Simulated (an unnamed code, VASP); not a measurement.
This is a calculation of Co for VASP 6.6.1.

File INCAR:

```
SYSTEM = Co
PREC = Accurate
ENCUT = 510
EDIFF = 1E-6
ISMEAR = -1
SIGMA = 0.05
LREAL = .False.
LASPH = .True.
NELM = 120
ALGO = Normal
ISIF = 2
LWAVE = .False.
LCHARG = .True.
LDIPOL = .True.
IDIPOL = 3
DIPOL = 0.5 0.5 0.500
GGA = PE
LELF = .True.
LVHAR = .True.
LVACPOTAV = .True.
NBANDS = 68
GGA_COMPAT = .False.
NELMDL = -8
```

The input KPOINTS:

```
regular mesh
0
Gamma
  10 10 1
  0 0 0
```

File POSCAR:

```
Co
1.0
    2.5395032940      0.0000000000      0.0000000000
    0.0000000000      2.5395032940      0.0000000000
    0.0000000000      0.0000000000     25.7742000000
Co
7
Direct
    0.5000000000      0.5000000000      0.2909886631
    0.0000000000      0.0000000000      0.3606591087
    0.5000000000      0.5000000000      0.4303295544
    0.0000000000      0.0000000000      0.5000000000
    0.5000000000      0.5000000000      0.5696704456
    0.0000000000      0.0000000000      0.6393408913
    0.5000000000      0.5000000000      0.7090113369
```

Potentials or basis: VASP PAW PBE potentials, release 64 (Co_sv).

Command:

```bash
$ cat potpaw_PBE.64/Co_sv/POTCAR > POTCAR
$ mpirun -np 1 vasp_std > vasp.out
```

Problem. Set up the same calculation for the unnamed code. Potentials there: unnamed-code PAW.

Solution. As run (the cutoff follows the program's own potentials):

input.yaml

```yaml
crystal:
  lattice:
    - [2.539503294, 0.0, 0.0]
    - [0.0, 2.539503294, 0.0]
    - [0.0, 0.0, 25.7742]
  atoms:
    - { symbol: Co, position: [0.5, 0.5, 0.2909886631] }
    - { symbol: Co, position: [0.0, 0.0, 0.3606591087] }
    - { symbol: Co, position: [0.5, 0.5, 0.4303295544] }
    - { symbol: Co, position: [0.0, 0.0, 0.5] }
    - { symbol: Co, position: [0.5, 0.5, 0.5696704456] }
    - { symbol: Co, position: [0.0, 0.0, 0.6393408913] }
    - { symbol: Co, position: [0.5, 0.5, 0.7090113369] }
hamiltonian:
  xc: pbe
  pseudopotentials: { kind: paw }
kpoints:
  mp_grid: { grid: [10, 10, 1] }
scf:
  occupations: { method: fermi_dirac, width: 0.05 }
output:
  forces: true
  eigenvalues: true
efield:
  axis: 3
  dipole_correction: true
  ramp_width: 0.04
```

Potentials or basis: unnamed-code PAW.

Command:

```console
$ dft run input.yaml --threads 4 --pin off --max-ram 11264MiB --backend cpu --events-out ev --progress --plain --runs-dir out
```

Both were run:

|  | VASP | unnamed code | unnamed code less VASP |
| --- | --- | --- | --- |
| gap on the k mesh at the Fermi level (eV) | none | none | - |
| rms of the force components (eV/Å) | 0.436 | 0.436 | -0.0008 |
| work function, face that differs most (eV) | 4.95 | 4.95 | +0.005 |

Atom by atom the forces differ by 0.001 eV/Å (rms over components). A gap of «none» marks a metal or a gap that the smearing closes. The functional is the same, so the differences come from potentials, cutoffs and numerics.

Run times:

- unnamed code: 7.1 s of wall time on 4 threads of an Arm Neoverse V2, started by `dft run input.yaml --threads 4 --pin off --max-ram 11264MiB --backend cpu --events-out ev --progress --plain --runs-dir out`.

Each run was timed once on a shared host, so it is rough. A run may also have computed things that aren't shown. The unnamed code was a development build.
